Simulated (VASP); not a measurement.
Input of a VASP 6.6.1 run:

File INCAR:

```
SYSTEM = Mg2Si
ALGO = Normal
EDIFF = 1E-8
ENCUT = 520
GGA = PE
GGA_COMPAT = .FALSE.
ISIF = 2
ISMEAR = -1
LASPH = .TRUE.
LCHARG = .FALSE.
LEFG = .TRUE.
LREAL = .FALSE.
LWAVE = .FALSE.
NBANDS = 11
NELM = 120
PREC = Accurate
SIGMA = 0.05
```

KPOINTS

```
k-points
0
G
  9 9 9
  0 0 0
```

File POSCAR:

```
Mg2Si
1.0
    0.0000000000      3.1843143014      3.1843143014
    3.1843143014      0.0000000000      3.1843143014
    3.1843143014      3.1843143014      0.0000000000
Mg Si
2 1
Direct
    0.2500000000      0.2500000000      0.2500000000
    0.7500000000      0.7500000000      0.7500000000
    0.0000000000      0.0000000000      0.0000000000
```

Potentials or basis: VASP PAW PBE potentials, release 64 (Mg, Si).

The run is started by

```bash
$ cat potpaw_PBE.64/Mg/POTCAR potpaw_PBE.64/Si/POTCAR > POTCAR
$ mpirun -np 1 vasp_std > vasp.out
```

Q: Predict the pressure.

A: -0.2 GPa.

Q: Predict the band gap on the k mesh.

A: 0.30 eV (least direct gap 1.83 eV).

Caveat: semilocal functionals underestimate gaps, and a narrow one can read as zero; an odd mesh through Γ misses points on the zone boundary, where band edges can lie.

Run time: the VASP run behind this (3 atoms in its input) took 22 s of wall time on one MPI rank of Intel Xeon Platinum 8375C (Ice Lake). The host was shared, so the time is rough.
